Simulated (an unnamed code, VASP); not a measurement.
Mg3ZnS4 in VASP and in the unnamed code

```
CELL_PARAMETERS angstrom
-2.81848 2.81848 5.62806
2.81848 -2.81848 5.62806
2.81848 2.81848 -5.62806
ATOMIC_POSITIONS crystal
Mg 0.75000 0.25000 0.50000
Mg 0.50000 0.50000 0.00000
Mg 0.25000 0.75000 0.50000
S 0.12071 0.63495 0.00000
S 0.87929 0.87929 0.51424
S 0.63495 0.12071 0.00000
S 0.36505 0.36505 0.48576
Zn 0.00000 0.00000 0.00000
```

Alike in both runs: task single point; functional PBE; k mesh 6 × 6 × 6; no spin polarisation.

```csv
,VASP,unnamed code
version,VASP 6.6.1,unnamed code
potentials or method,"VASP PAW PBE potentials, release 64 (Mg, S, Zn)","plane waves, PAW"
plane-wave cutoff (eV),520,420
occupations,"gaussian, width 0.01 eV",fixed
valence electrons in the cell,42,66
```

|  | VASP | unnamed code | unnamed code less VASP |
| --- | --- | --- | --- |
| gap on the k mesh at the Fermi level (eV) | 2.99 | 2.99 | +0.005 |
| pressure (GPa) | -0.1 | 0.0 | +0.09 |
| rms of the force components (eV/Å) | 0.007 | 0.002 | -0.0054 |

VASP's potentials hold 42 valence electrons a cell and the unnamed code's 66, so a difference there can come from the potentials and not from the codes.

Cost of the runs:

- unnamed code: 8.4 s of wall time on 2 threads of an Arm Neoverse V2, started by `dft run input.yaml --threads 2 --pin off --max-ram 3686MiB --backend cpu --events-out ev --progress --plain --runs-dir out`.

Each run was timed once on a shared host, so it is rough. A run may also have computed things that aren't shown. The unnamed code was a development build. These times show the scale of the cost.
